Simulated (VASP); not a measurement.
Write the native input for VASP 6.6.1 that does the following.

```yaml
Task: single point
Functional: PBE
Potentials_or_basis: VASP PAW PBE potentials, release 64 (Mo_sv, Ru_pv)
Cutoff: 520 eV
k_mesh: 6 × 6 × 2
Occupations: gaussian, width 0.1 eV
Spin: no spin polarisation
Dipole_correction: no
Further_INCAR_settings: ALGO = Fast; EDIFF = 1e-07; NBANDS = 51
```

The structure of MoRu2 lies in POSCAR:

```
MoRu2
1.0
    2.7473128344      0.0000000026      0.0000000000
   -1.3736564194      2.3792427055      0.0000000000
    0.0000000000      0.0000000000     13.2518612205
Mo Ru
2 4
Direct
    0.3333333333      0.6666666667      0.8300582935
    0.3333333333      0.6666666667      0.1699417065
    0.3333333333      0.6666666667      0.5000000000
    0.6666666667      0.3333333333      0.0000000000
    0.6666666667      0.3333333333      0.3366864970
    0.6666666667      0.3333333333      0.6633135030
```

The input as run:

INCAR

```
SYSTEM = MoRu2
ALGO = Fast
EDIFF = 1E-7
ENCUT = 520
GGA = PE
ISIF = 2
ISMEAR = 0
LASPH = .TRUE.
LCHARG = .FALSE.
LREAL = .FALSE.
LWAVE = .FALSE.
NBANDS = 51
NELM = 60
PREC = Accurate
SIGMA = 0.1
```

KPOINTS

```
k-points
0
G
  6 6 2
  0 0 0
```

Potentials or basis: VASP PAW PBE potentials, release 64 (Mo_sv, Ru_pv).

The run is started by

```bash
$ cat potpaw_PBE.64/Mo_sv/POTCAR potpaw_PBE.64/Ru_pv/POTCAR > POTCAR
$ mpirun -np 1 vasp_std > vasp.out
```

Results of the run:

```
Pressure               : 0.1 GPa
Largest force          : 0.029 eV/Å
Band gap on the k mesh : zero (bands 42 and 43 overlap by 2.41 eV)
```

Caveat: the k points lie up to 0.44 Å⁻¹ apart, too coarse for converged energies and pressures of a metal.

Wall time 51 s on 1 thread of Intel(R) Xeon(R) 6975P-C (Granite Rapids) (shared host), peak memory 0.21 GiB.
